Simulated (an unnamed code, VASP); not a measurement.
One calculation of MgI2, two programs

The input INCAR:

```
SYSTEM = MgI2
PREC = Accurate
ENCUT = 520
EDIFF = 1E-7
ISMEAR = -1
SIGMA = 0.02
LREAL = .False.
LASPH = .True.
NELM = 100
ALGO = Normal
ISIF = 2
LWAVE = .False.
LCHARG = .False.
GGA = PE
NBANDS = 15
```

The input KPOINTS:

```
Automatic mesh
0
Gamma
  8 8 8
  0 0 0
```

The input POSCAR:

```
MgI2
1.0
    2.0274773836      1.1705646132      7.2554234701
   -2.0274773836      1.1705646132      7.2554234701
    0.0000000000     -2.3411292264      7.2554234701
Mg I
1 2
Direct
   -0.0000100360     -0.0000100360     -0.0000100360
    0.4179194844      0.4179194844      0.4179194844
    0.2487572183      0.2487572183      0.2487572183
```

Input for the unnamed code:

```yaml
crystal:
  lattice:
    - [2.0274773836, 1.1705646132, 7.2554234701]
    - [-2.0274773836, 1.1705646132, 7.2554234701]
    - [0.0, -2.3411292264, 7.2554234701]
  atoms:
    - { symbol: Mg, position: [-1.0036e-05, -1.0036e-05, -1.0036e-05] }
    - { symbol: I, position: [0.4179194844, 0.4179194844, 0.4179194844] }
    - { symbol: I, position: [0.2487572183, 0.2487572183, 0.2487572183] }
kpoints:
  mp_grid: { grid: [8, 8, 8] }
  band_path:
    path:
      - [0.0, 0.0, 0.0]
      - [-0.5, -0.5, -0.5]
      - [-0.5, -0.1840196437, -0.8159803563]
      - [-0.1840196437, 0.1840196437, -0.5]
      - [0.0, 0.0, -0.5]
      - [0.0, 0.3420098218, -0.3420098218]
      - [-0.3420098218, 0.0, -0.6579901782]
      - [-0.5, 0.0, -0.5]
    npoints: 1
hamiltonian:
  xc: pbe
scf:
  occupations: { method: fermi_dirac, width: 0.02 }
  n_extra_bands: 4
output:
  forces: true
  stress: true
  eigenvalues: true
```

Alike in both runs: task single point; functional PBE; k mesh 8 × 8 × 8; occupations fermi-dirac, width 0.02 eV; no spin polarisation.

```csv
,VASP,unnamed code
version,VASP 6.6.1,unnamed code
potentials or method,"VASP PAW PBE potentials, release 64 (Mg, I)","plane waves, PAW"
plane-wave cutoff (eV),520,420
valence electrons in the cell,16,44
```

```tsv
	VASP	unnamed code	unnamed code less VASP
gap on the k mesh at the Fermi level (eV)	2.75	2.77	+0.015
pressure (GPa)	1.0	1.1	+0.05
traceless stress, the component that is largest in VASP (GPa)	0.12	0.12	-0.004
rms of the force components (eV/Å)	0.005	0.001	-0.0040
```

Atom by atom the forces differ by 0.004 eV/Å (rms over components). VASP's potentials hold 16 valence electrons a cell and the unnamed code's 44, so a difference there can come from the potentials and not from the codes.

Spin-orbit coupling is off throughout.
